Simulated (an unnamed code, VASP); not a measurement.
# One calculation of Sn3Se2, two programs

File INCAR:

```
SYSTEM = Sn3Se2
  ALGO = Normal
  EDIFF = 1E-6
  EDIFFG = -0.08
  ENCUT = 600
  GGA = PE
  IBRION = 2
  ISIF = 3
  ISMEAR = 0
  LASPH = .True.
  LCHARG = .False.
  LREAL = .False.
  LWAVE = .False.
  NELM = 80
  NSW = 36
  PREC = Accurate
  SIGMA = 0.2
```

The input KPOINTS:

```
k-points
0
Gamma
  4 4 1
  0 0 0
```

POSCAR

```
Sn3Se2
1.0
    4.2500000000      0.0000000000      0.0000000000
    0.0000000000      4.2500000000      0.0000000000
    0.0000000000      0.0000000000     14.8500000000
Sn Se
6 4
Direct
    0.0000000000      0.5000000000      0.4000000000
    0.0000000000      0.5000000000      0.8000000000
    0.5000000000      0.0000000000      0.6000000000
    0.5000000000      0.0000000000      0.2000000000
    0.5000000000      0.5000000000      0.0000000000
    0.0000000000      0.0000000000      0.0000000000
    0.0000000000      0.5000000000      0.6000000000
    0.0000000000      0.5000000000      0.2000000000
    0.5000000000      0.0000000000      0.4000000000
    0.5000000000      0.0000000000      0.8000000000
```

Input for the unnamed code:

```yaml
crystal:
  lattice:
    - [4.25, 0.0, 0.0]
    - [0.0, 4.25, 0.0]
    - [0.0, 0.0, 14.85]
  atoms:
    - { symbol: Sn, position: [0.0, 0.5, 0.4] }
    - { symbol: Sn, position: [0.0, 0.5, 0.8] }
    - { symbol: Sn, position: [0.5, 0.0, 0.6] }
    - { symbol: Sn, position: [0.5, 0.0, 0.2] }
    - { symbol: Sn, position: [0.5, 0.5, 0.0] }
    - { symbol: Sn, position: [0.0, 0.0, 0.0] }
    - { symbol: Se, position: [0.0, 0.5, 0.6] }
    - { symbol: Se, position: [0.0, 0.5, 0.2] }
    - { symbol: Se, position: [0.5, 0.0, 0.4] }
    - { symbol: Se, position: [0.5, 0.0, 0.8] }
basis:
  ecutwfc: 420
kpoints:
  mp_grid: { grid: [4, 4, 1] }
hamiltonian:
  xc: pbe
scf:
  occupations: { method: gaussian, width: 0.2 }
  lower_state_search: "off"
output:
  forces: true
  stress: true
  eigenvalues: true
relax:
  adjacent_minimum: "off"
  f_tol: 0.08
  max_steps: 16
  cell: { stress_tol: 0.8 }
```

Alike in both runs: task relaxation of cell and atoms; functional PBE; k mesh 4 × 4 × 1; occupations gaussian, width 0.2 eV; no spin polarisation.

```csv
,VASP,unnamed code
version,VASP 6.6.1,unnamed code
potentials or method,"VASP PAW PBE potentials, release 64 (Sn_d, Se)","scalar-relativistic, plane waves, PAW"
plane-wave cutoff (eV),600,420
valence electrons in the cell,108,148
```

VASP gave:

* relaxed volume (Å³/atom): 27.23
* relaxed length of the cell vector where the two differ most in proportion (Å): 14.130

Question: Estimate the unnamed code's values.

Answer: Relaxed volume (Å³/atom): 27.31; relaxed length of the cell vector where the two differ most in proportion (Å): 14.163.

VASP's potentials hold 108 valence electrons a cell and the unnamed code's 148, so a difference there can come from the potentials and not from the codes.

The k mesh is coarse, so the values compare programs but aren't converged.

Run times:

- unnamed code: 78 s of wall time on 1 thread of an Arm Neoverse V1, started by `dft run input.yaml --threads 1 --pin off --max-ram 2560MiB --backend cpu --events-out ev --progress --plain --runs-dir out`.

Each run was timed once on a shared host, so it is rough. The unnamed code's time covers its whole relaxation, of 7 steps. The unnamed code was a development build. These times show the scale of the cost.
